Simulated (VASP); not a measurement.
# Ga26BiAs27 (a cell with a defect) in VASP: electric field gradients with PBE

Aim: the electric field gradients of Ga26BiAs27 (a cell with a defect) with PBE.

All numbers are computed with VASP 6.6.1; they aren't measurements. Logs are shortened: lines on timing, memory, paths and dates and some standing lists are left out, and cuts for length are marked.

### 1 The cell of the first run

The cell holds a defect, 54 atoms: a = 11.993 Å, b = 11.993 Å, c = 11.993 Å, α = 60.00°, β = 60.00°, γ = 60.00°.

### 2 Electric field gradients, PBE

Input file INCAR:

```
PREC     = Accurate       # precision mode
ENCUT    = 520            # plane-wave cutoff, eV
EDIFF    = 1E-8           # SCF threshold, eV
ISMEAR   = -1             # smearing method
SIGMA    = 0.01           # smearing width, eV
LREAL    = Auto         
LASPH    = True           # aspherical terms in the spheres
NELM     = 100            # most SCF steps
ALGO     = Normal         # electronic algorithm
ISIF     = 2              # what is computed and relaxed
LWAVE    = False          # write WAVECAR
LCHARG   = False          # write CHGCAR
GGA      = PE             # functional
LEFG     = True         
NBANDS   = 277            # bands
LUSENCCL = False
```

Input file KPOINTS:

```
Automatic mesh
0
Gamma
  2 2 2
```

Input file POSCAR:

```
Ga26BiAs27
1.0
    0.0000000000      8.4805500000      8.4805500000
    8.4805500000      0.0000000000      8.4805500000
    8.4805500000      8.4805500000      0.0000000000
Bi Ga As
1 26 27
Direct
    0.0000000000      0.0000000000      0.0000000000
    0.0000000000      0.0000000000      0.3333333333
    0.0000000000      0.0000000000      0.6666666667
    0.0000000000      0.3333333333      0.0000000000
    0.0000000000      0.3333333333      0.3333333333
    0.0000000000      0.3333333333      0.6666666667
    0.0000000000      0.6666666667      0.0000000000
    0.0000000000      0.6666666667      0.3333333333
    0.0000000000      0.6666666667      0.6666666667
    0.3333333333      0.0000000000      0.0000000000
    0.3333333333      0.0000000000      0.3333333333
    0.3333333333      0.0000000000      0.6666666667
    0.3333333333      0.3333333333      0.0000000000
    0.3333333333      0.3333333333      0.3333333333
    0.3333333333      0.3333333333      0.6666666667
    0.3333333333      0.6666666667      0.0000000000
    0.3333333333      0.6666666667      0.3333333333
    0.3333333333      0.6666666667      0.6666666667
    0.6666666667      0.0000000000      0.0000000000
    0.6666666667      0.0000000000      0.3333333333
    0.6666666667      0.0000000000      0.6666666667
    0.6666666667      0.3333333333      0.0000000000
    0.6666666667      0.3333333333      0.3333333333
    0.6666666667      0.3333333333      0.6666666667
    0.6666666667      0.6666666667      0.0000000000
    0.6666666667      0.6666666667      0.3333333333
    0.6666666667      0.6666666667      0.6666666667
    0.0833333333      0.0833333333      0.0833333333
    0.0833333333      0.0833333333      0.4166666667
    0.0833333333      0.0833333333      0.7500000000
    0.0833333333      0.4166666667      0.0833333333
    0.0833333333      0.4166666667      0.4166666667
    0.0833333333      0.4166666667      0.7500000000
    0.0833333333      0.7500000000      0.0833333333
    0.0833333333      0.7500000000      0.4166666667
    0.0833333333      0.7500000000      0.7500000000
    0.4166666667      0.0833333333      0.0833333333
    0.4166666667      0.0833333333      0.4166666667
    0.4166666667      0.0833333333      0.7500000000
    0.4166666667      0.4166666667      0.0833333333
    0.4166666667      0.4166666667      0.4166666667
    0.4166666667      0.4166666667      0.7500000000
    0.4166666667      0.7500000000      0.0833333333
    0.4166666667      0.7500000000      0.4166666667
    0.4166666667      0.7500000000      0.7500000000
    0.7500000000      0.0833333333      0.0833333333
    0.7500000000      0.0833333333      0.4166666667
    0.7500000000      0.0833333333      0.7500000000
    0.7500000000      0.4166666667      0.0833333333
    0.7500000000      0.4166666667      0.4166666667
    0.7500000000      0.4166666667      0.7500000000
    0.7500000000      0.7500000000      0.0833333333
    0.7500000000      0.7500000000      0.4166666667
    0.7500000000      0.7500000000      0.7500000000
```

Potentials or basis: VASP PAW PBE potentials, release 64 (Bi_d, Ga_d, As).

On the command line:

```sh
$ cat potpaw_PBE.64/Bi_d/POTCAR potpaw_PBE.64/Ga_d/POTCAR potpaw_PBE.64/As/POTCAR > POTCAR
$ mpirun -np 1 vasp_std > vasp.out
```

OUTCAR:

```text
PREC = Accurate
   ENCUT = 520
   EDIFF = 1E-8
   ISMEAR = -1
   LREAL = Auto
   LASPH = True
   NELM = 100
   ISIF = 2
   GGA = PE

 ion  position               nearest neighbor table
   1  0.000  0.000  0.000-  28 2.45  30 2.45  34 2.45  46 2.45
   2  0.000  0.000  0.333-  28 2.45  29 2.45  35 2.45  47 2.45
   3  0.000  0.000  0.667-  30 2.45  29 2.45  36 2.45  48 2.45
   4  0.000  0.333  0.000-  28 2.45  31 2.45  33 2.45  49 2.45
   5  0.000  0.333  0.333-  29 2.45  31 2.45  50 2.45  32 2.45
   6  0.000  0.333  0.667-  30 2.45  32 2.45  33 2.45  51 2.45
[... 46 lines left out ...]
  53  0.750  0.750  0.417-   8 2.45  20 2.45  26 2.45  27 2.45
  54  0.750  0.750  0.750-  27 2.45  21 2.45  25 2.45   9 2.45

  LATTYP: Found a face centered cubic cell.
 ALAT       =    16.9611000000

  Lattice vectors:

 A1 = (   0.0000000000,   8.4805500000,   8.4805500000)
 A2 = (   8.4805500000,   0.0000000000,   8.4805500000)
 A3 = (   8.4805500000,   8.4805500000,   0.0000000000)

Analysis of symmetry for initial positions (statically):
=====================================================================
 Subroutine PRICEL returns:
 Original cell was already a primitive cell.

 Routine SETGRP: Setting up the symmetry group for a
 face centered cubic supercell.

 Subroutine GETGRP returns: Found 24 space group operations
 (whereof 24 operations were pure point group operations)
 out of a pool of 48 trial point group operations.

The static configuration has the point symmetry T_d .

Analysis of symmetry for dynamics (positions and initial velocities):
=====================================================================
 Subroutine PRICEL returns:
 Original cell was already a primitive cell.

 Routine SETGRP: Setting up the symmetry group for a
 face centered cubic supercell.

 Subroutine GETGRP returns: Found 24 space group operations
 (whereof 24 operations were pure point group operations)
 out of a pool of 48 trial point group operations.

The dynamic configuration has the point symmetry T_d .

 Subroutine INISYM returns: Found 24 space group operations
 (whereof 24 operations are pure point group operations),
 and found     1 'primitive' translations

----------------------------------------------------------------------------------------

                                     Primitive cell

  volume of cell :    1219.8377

  direct lattice vectors                    reciprocal lattice vectors
     0.000000000  8.480550000  8.480550000    -0.058958440  0.058958440  0.058958440
     8.480550000  0.000000000  8.480550000     0.058958440 -0.058958440  0.058958440
     8.480550000  8.480550000  0.000000000     0.058958440  0.058958440 -0.058958440

  length of vectors
    11.993308826 11.993308826 11.993308826     0.102119014  0.102119014  0.102119014

  position of ions in fractional coordinates (direct lattice)
     0.000000000  0.000000000  0.000000000
     0.000000000  0.000000000  0.333333333
     0.000000000  0.000000000  0.666666667
     0.000000000  0.333333333  0.000000000
     0.000000000  0.333333333  0.333333333
     0.000000000  0.333333333  0.666666667
[... 46 lines left out ...]
     0.750000000  0.750000000  0.416666667
     0.750000000  0.750000000  0.750000000

  ion indices of the primitive-cell ions
   primitive index   ion index
                 1           1
                 2           2
                 3           3
                 4           4
                 5           5
                 6           6
[... 46 lines left out ...]
                53          53
                54          54

----------------------------------------------------------------------------------------
[... 62 lines left out ...]
   EFERMI =   0.00;   METHOD = LEGACY
   ISMEAR =    -1;   SIGMA  =   0.01  broadening in eV -4-tet -1-fermi 0-gaus
   EFERMI_NEDOS =   21; number of points for ismear=-14 and -15
   IALGO  =     38    algorithm
   IMIX   =      4    mixing-type and parameters
     AMIX     =   0.40;   BMIX     =  1.00
     AMIX_MAG =   1.60;   BMIX_MAG =  1.00
  volume/ion in A,a.u.               =      22.59       152.44
  Fermi-wavevector in a.u.,A,eV,Ry     =   1.206278  2.279535 19.797929  1.455107
  Thomas-Fermi vector in A             =   2.341950
   LORBIT       =      0    0 simple, 1 ext, 2 COOP (PROOUT), +10 PAW based schemes
   GGA     = PE    functional components
   LHFCALC =     F    Hartree Fock is set to
   AEXX    =    0.0000 exact exchange contribution
   IVDW    =     0    specifies the selected vdW correction
   LEPSILON=     F    determine dielectric tensor
   LRPA    =     F    only Hartree local field effects (RPA)
 non-spin polarized calculation
  energy-cutoff  :      520.00
  volume of cell :     1219.84
 maximum number of plane-waves:     32916
 NGX is ok and might be reduce to    90

 number of electron     487.9999867 magnetization

 Free energy of the ion-electron system (eV)
  ---------------------------------------------------
  ext. energy  EPLUGINS =         0.00000000
  ---------------------------------------------------
  free energy    TOTEN  =      -218.56134054 eV

  energy without entropy =     -218.55656586  energy(sigma->0) =     -218.55895320

 E-fermi :   5.0962     XC(G=0):  -9.6243

 val. band max:        5.0892677293   @ k =   0.0000   0.0000   0.0000
 cond. band min:       5.2133254531   @ k =   0.5000   0.5000   0.0000
 fundamental gap:      0.1240577238
 Fermi energy:         5.0961987594

 k-point     1 :       0.0000    0.0000    0.0000
  band No.  band energies     occupation
      1     -19.6057      2.00000
      2     -19.6057      2.00000
      3     -19.6057      2.00000
      4     -19.4840      2.00000
      5     -19.4840      2.00000
      6     -10.9024      2.00000
[... 766 lines left out ...]
    255       6.5575      0.00000
    256       6.6375      0.00000
 [bands above 256 left out]

------------------------ aborting loop because EDIFF is reached ----------------------------------------

  FORCE on cell =-STRESS in cart. coord.  units (eV):
  Direction    XX          YY          ZZ          XY          YZ          ZX
  --------------------------------------------------------------------------------------
  -------------------------------------------------------------------------------------
  Total       44.4948898     44.4948898     44.4948898      0.0000000      0.0000000     -0.0000000
  in kB       58.4411382     58.4411382     58.4411382      0.0000000      0.0000000     -0.0000000
  external PRESSURE =      58.4411382 kB  Pullay stress =       0.0000000 kB

 VOLUME and BASIS-vectors are now :
 -----------------------------------------------------------------------------
  energy-cutoff  :      520.00
  volume of cell :     1219.84
      direct lattice vectors                 reciprocal lattice vectors
     0.000000000  8.480550000  8.480550000    -0.058958440  0.058958440  0.058958440
     8.480550000  0.000000000  8.480550000     0.058958440 -0.058958440  0.058958440
     8.480550000  8.480550000  0.000000000     0.058958440  0.058958440 -0.058958440

 POSITION                                       TOTAL-FORCE (eV/Angst)
 -----------------------------------------------------------------------------------
      0.00000      0.00000      0.00000        -0.000000      0.000000      0.000000
      2.82685      2.82685      0.00000         0.145452      0.145452     -0.183290
      5.65370      5.65370      0.00000        -0.145452     -0.145452     -0.183290
      2.82685      0.00000      2.82685         0.145452     -0.183290      0.145452
      5.65370      2.82685      2.82685         0.008505     -0.008505     -0.008505
      8.48055      5.65370      2.82685         0.183290     -0.145452      0.145452
[... 46 lines left out ...]
      9.89398      9.89398     12.72082        -0.043761     -0.043761      0.036915
     12.72082     12.72082     12.72082        -0.000000      0.000000      0.000000
 -----------------------------------------------------------------------------------
    total drift:                                0.000040      0.000040      0.000043

  FREE ENERGIE OF THE ION-ELECTRON SYSTEM (eV)
  ---------------------------------------------------
  free  energy   TOTEN  =      -218.5613405388 eV

  energy  without entropy=     -218.5565658591  energy(sigma->0) =     -218.55895320

 Electric field gradients (V/A^2)
---------------------------------------------------------------------
 ion       V_xx      V_yy      V_zz      V_xy      V_xz      V_yz
---------------------------------------------------------------------
   1      -0.000    -0.000     0.000     0.003     0.003     0.003
   2       1.371     1.371    -2.742     8.778    -7.582    -7.582
   3       1.371     1.371    -2.742     8.778     7.576     7.576
   4       1.371    -2.742     1.371    -7.582     8.778    -7.582
   5      -0.000     0.000     0.000     0.762     0.762    -0.768
   6      -2.742     1.371     1.371    -7.582     7.576    -8.785
[... 46 lines left out ...]
  53      -1.436    -1.436     2.872    -3.096    -2.862    -2.862
  54      -0.000    -0.000    -0.000     0.000     0.000     0.000
---------------------------------------------------------------------

 Electric field gradients after diagonalization (V/A^2)
 (convention: |V_zz| > |V_xx| > |V_yy|)
----------------------------------------------------------------------
 ion       V_xx      V_yy      V_zz     asymmetry (V_yy - V_xx)/ V_zz
----------------------------------------------------------------------
   1      -0.003    -0.003     0.006       0.000
   2      -8.807    -7.407    16.214       0.086
   3      -8.800    -7.407    16.207       0.086
   4      -8.807    -7.407    16.214       0.086
   5       0.768     0.759    -1.527       0.005
   6      -8.802    -7.414    16.216       0.086
[... 46 lines left out ...]
  53       4.655     1.660    -6.315       0.474
  54      -0.000    -0.000     0.000       0.000
----------------------------------------------------------------------

           NMR quadrupolar parameters

 Cq : quadrupolar parameter    Cq=e*Q*V_zz/h
 eta: asymmetry parameters     (V_yy - V_xx)/ V_zz
 Q  : nuclear electric quadrupole moment in mb (millibarn)
----------------------------------------------------------------------
 ion       Cq(MHz)       eta       Q (mb)
----------------------------------------------------------------------
   1       0.000       0.000       1.000
   2       0.039       0.086       1.000
   3       0.039       0.086       1.000
   4       0.039       0.086       1.000
   5      -0.004       0.005       1.000
   6       0.039       0.086       1.000
[... 46 lines left out ...]
  53      -0.015       0.474       1.000
  54       0.000       0.000       1.000
----------------------------------------------------------------------
```

Run time: 4.2 min. Hardware: 1 × NVIDIA H100 80GB with 1 thread of Intel Xeon 8481C, shared host; peak memory 2.1 GiB.

What came out:

```yaml
Free_energy: -218.5613 eV
Pressure: 5.8 GPa
Largest_force: 3.481 eV/Å
Band_gap_on_the_k_mesh: zero (bands 244 and 245 overlap by 0.42 eV)
Largest_electric_field_gradient_by_atom: Bi +0.0; Ga +16.2, -1.5, -2.5, +1.2 (each value once); As +98.3, +25.7, -6.3, -0.9, -0.0 (each value once) V/Å²
```

Forces on the atoms (eV/Å):
```
Bi   0.000  0.000  0.000
Ga   0.145  0.145 -0.183
Ga  -0.145 -0.145 -0.183
Ga   0.145 -0.183  0.145
Ga   0.009 -0.009 -0.009
Ga   0.183 -0.145  0.145
Ga  -0.145 -0.183 -0.145
Ga   0.183  0.145 -0.145
Ga   0.044 -0.044 -0.044
Ga  -0.183  0.145  0.145
Ga  -0.009  0.009 -0.009
Ga  -0.145  0.183  0.145
Ga  -0.009 -0.009  0.009
Ga   0.009  0.009  0.009
Ga   0.000  0.000  0.020
Ga  -0.145  0.145  0.183
Ga   0.000  0.020  0.000
Ga  -0.020  0.000  0.000
Ga  -0.183 -0.145 -0.145
Ga   0.145  0.183 -0.145
Ga  -0.044  0.044 -0.044
Ga   0.145 -0.145  0.183
Ga   0.020  0.000  0.000
Ga   0.000 -0.020  0.000
Ga  -0.044 -0.044  0.044
Ga   0.000  0.000 -0.020
Ga   0.044  0.044  0.044
As   2.010  2.010  2.010
As   0.000  0.000  0.071
As  -2.010 -2.010  2.010
As   0.000  0.071  0.000
As  -0.071  0.000  0.000
As  -0.044  0.044 -0.037
As  -2.010  2.010 -2.010
As  -0.044 -0.037  0.044
As   0.037  0.044  0.044
As   0.071  0.000  0.000
As   0.000 -0.071  0.000
As   0.044 -0.044 -0.037
As   0.000  0.000 -0.071
As  -0.009 -0.009 -0.009
As   0.009  0.009 -0.009
As   0.044 -0.037 -0.044
As   0.009 -0.009  0.009
As   0.037 -0.044 -0.044
As   2.010 -2.010 -2.010
As  -0.037 -0.044  0.044
As   0.044  0.037  0.044
As  -0.037  0.044 -0.044
As  -0.009  0.009  0.009
As  -0.044  0.037 -0.044
As   0.044  0.044  0.037
As  -0.044 -0.044  0.037
As   0.000  0.000  0.000
```

Electric field gradients, principal values (V/Å²):
```
 atom    least   middle  greatest (by size)
 1 Bi   -0.003   -0.003               0.006
 2 Ga   -7.407   -8.807              16.214
 3 Ga   -7.407   -8.800              16.207
 4 Ga   -7.407   -8.807              16.214
 5 Ga    0.759    0.768              -1.527
 6 Ga   -7.414   -8.802              16.216
 7 Ga   -7.407   -8.800              16.207
 8 Ga   -7.414   -8.802              16.216
 9 Ga    1.231    1.239              -2.471
10 Ga   -7.407   -8.807              16.214
11 Ga    0.759    0.768              -1.527
12 Ga   -7.414   -8.802              16.216
13 Ga    0.759    0.768              -1.527
14 Ga    0.768    0.768              -1.535
15 Ga   -0.139   -1.035               1.174
16 Ga   -7.414   -8.802              16.216
17 Ga   -0.139   -1.035               1.174
18 Ga   -0.139   -1.029               1.168
19 Ga   -7.407   -8.800              16.207
20 Ga   -7.414   -8.802              16.216
21 Ga    1.231    1.239              -2.471
22 Ga   -7.414   -8.802              16.216
23 Ga   -0.139   -1.035               1.174
24 Ga   -0.139   -1.029               1.168
25 Ga    1.231    1.239              -2.471
26 Ga   -0.139   -1.029               1.168
27 Ga    1.239    1.239              -2.479
28 As  -49.128  -49.128              98.256
29 As  -11.256  -14.416              25.671
30 As  -49.128  -49.128              98.256
31 As  -11.256  -14.416              25.671
32 As  -11.256  -14.415              25.671
33 As    1.660    4.655              -6.315
34 As  -49.128  -49.128              98.256
35 As    1.660    4.655              -6.315
36 As    1.660    4.655              -6.315
37 As  -11.256  -14.416              25.671
38 As  -11.256  -14.415              25.671
39 As    1.660    4.655              -6.315
40 As  -11.256  -14.415              25.671
41 As    0.428    0.428              -0.857
42 As    0.428    0.429              -0.857
43 As    1.660    4.655              -6.315
44 As    0.428    0.429              -0.857
45 As    1.660    4.655              -6.315
46 As  -49.128  -49.128              98.256
47 As    1.660    4.655              -6.315
48 As    1.660    4.655              -6.315
49 As    1.660    4.655              -6.315
50 As    0.428    0.429              -0.857
51 As    1.660    4.655              -6.315
52 As    1.660    4.655              -6.315
53 As    1.660    4.655              -6.315
54 As    0.000    0.000               0.000
```

Caveat: without QUAD_EFG the Cq values of the log hold for a quadrupole moment of 1 mb, not for the nuclei; spin-orbit coupling is left out, which moves the levels of the heavy elements.

The gap in the log of VASP goes by the Fermi energy; the results here count the filled bands.